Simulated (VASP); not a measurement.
# CmTe: single point with PBE+U

Crystal: CmTe.

```
Cm Te
1.0
     3.85920    0.00000    0.00000
     0.00000    3.85920    0.00000
     0.00000    0.00000    7.71839
Cm Te
2 2
Direct
  0.00000 0.00000 0.00000
  0.00000 0.00000 0.50000
  0.50000 0.50000 0.25000
  0.50000 0.50000 0.75000
```

```json
{
 "Program": "VASP 6.6.1",
 "Task": "single point",
 "Functional": "PBE",
 "Potentials or basis": "VASP PAW PBE potentials, release 64 (Cm, Te)",
 "Cutoff": "500 eV",
 "k mesh": "8 × 8 × 4",
 "Occupations": "gaussian, width 0.05 eV",
 "Spin": "collinear spin",
 "Starting moments": "[7.0, -7.0, 0.0, 0.0] μB",
 "Hubbard terms": "Cm f U = 4.0 eV",
 "Dipole correction": "no",
 "Further INCAR settings": "ALGO = Normal; EDIFF = 1e-06; NBANDS = 36"
}
```

```
Pressure                                              : 0.0 GPa
Band gap on the k mesh                                : zero (filled and empty bands overlap)
Net moment                                            : 0.00 μB per cell
Site moments                                          : Cm +7.17, -7.17; Te +0.00 μB
Valence electrons inside the program's atomic spheres : Cm 16.10; Te 3.45
```

Stress tensor (GPa, compression positive):
```
-0.22  0.00  0.00
 0.00 -0.22  0.00
 0.00  0.00  0.41
```

Levels at points of the mesh, in eV from the Fermi level:
Spin up:
| k point | band 20 | band 21 | band 22 | band 23 | band 24 | band 25 | band 26 | band 27 | band 28 | band 29 |
| --- | --- | --- | --- | --- | --- | --- | --- | --- | --- | --- |
| (0.00, 0.00, 0.00) | -2.28 | -1.59 | -1.48 | -1.46 | -1.46 | -1.21 | 0.33 | 0.60 | 1.69 | 2.07 |
| (0.50, 0.00, 0.00) | -4.02 | -2.30 | -2.29 | -1.85 | -0.77 | -0.07 | 1.36 | 1.46 | 1.75 | 1.75 |
| (0.50, 0.50, 0.00) | -5.12 | -4.04 | -4.04 | -1.76 | -0.76 | 1.47 | 1.47 | 1.74 | 2.04 | 2.04 |
| (0.00, 0.00, 0.50) | -2.03 | -2.03 | -1.73 | -1.73 | -1.53 | 0.11 | 0.19 | 1.29 | 1.81 | 1.97 |
| (0.50, 0.00, 0.50) | -3.38 | -3.28 | -1.94 | -1.46 | -0.80 | 0.51 | 1.49 | 1.57 | 1.78 | 1.90 |
| (0.50, 0.50, 0.50) | -4.49 | -4.49 | -3.69 | -3.15 | -0.50 | 0.20 | 1.92 | 1.92 | 2.20 | 2.22 |
Spin down:
| k point | band 21 | band 22 | band 23 | band 24 | band 25 | band 26 | band 27 | band 28 |
| --- | --- | --- | --- | --- | --- | --- | --- | --- |
| (0.00, 0.00, 0.00) | -1.59 | -1.48 | -1.46 | -1.46 | -1.21 | 0.33 | 0.60 | 1.69 |
| (0.50, 0.00, 0.00) | -2.30 | -2.29 | -1.85 | -0.77 | -0.07 | 1.36 | 1.46 | 1.75 |
| (0.50, 0.50, 0.00) | -4.04 | -4.04 | -1.76 | -0.76 | 1.47 | 1.47 | 1.74 | 2.04 |
| (0.00, 0.00, 0.50) | -2.03 | -1.73 | -1.73 | -1.53 | 0.11 | 0.19 | 1.29 | 1.81 |
| (0.50, 0.00, 0.50) | -3.28 | -1.94 | -1.46 | -0.80 | 0.51 | 1.49 | 1.57 | 1.78 |
| (0.50, 0.50, 0.50) | -4.49 | -3.69 | -3.15 | -0.50 | 0.20 | 1.92 | 1.92 | 2.20 |

Eigenvalues of the final occupation matrices:
| site | spin | trace | eigenvalues |
| --- | --- | --- | --- |
| site 1 f | 1 | 6.93 | 0.99 0.99 0.99 0.99 0.99 0.99 1.00 |
| site 1 f | 2 | 0.05 | 0.00 0.00 0.00 0.01 0.01 0.01 0.02 |
| site 2 f | 1 | 0.05 | 0.00 0.00 0.00 0.01 0.01 0.01 0.02 |
| site 2 f | 2 | 6.93 | 0.99 0.99 0.99 0.99 0.99 0.99 1.00 |

Wall time 18 min on 1 thread of Intel Xeon 8259CL, on a shared host, peak memory 0.43 GiB.

Caveat: the magnetic or orbital state may not be the lowest; spin-orbit coupling is left out, which moves the levels of the heavy elements; the U is typed as a test and isn't derived for this compound.
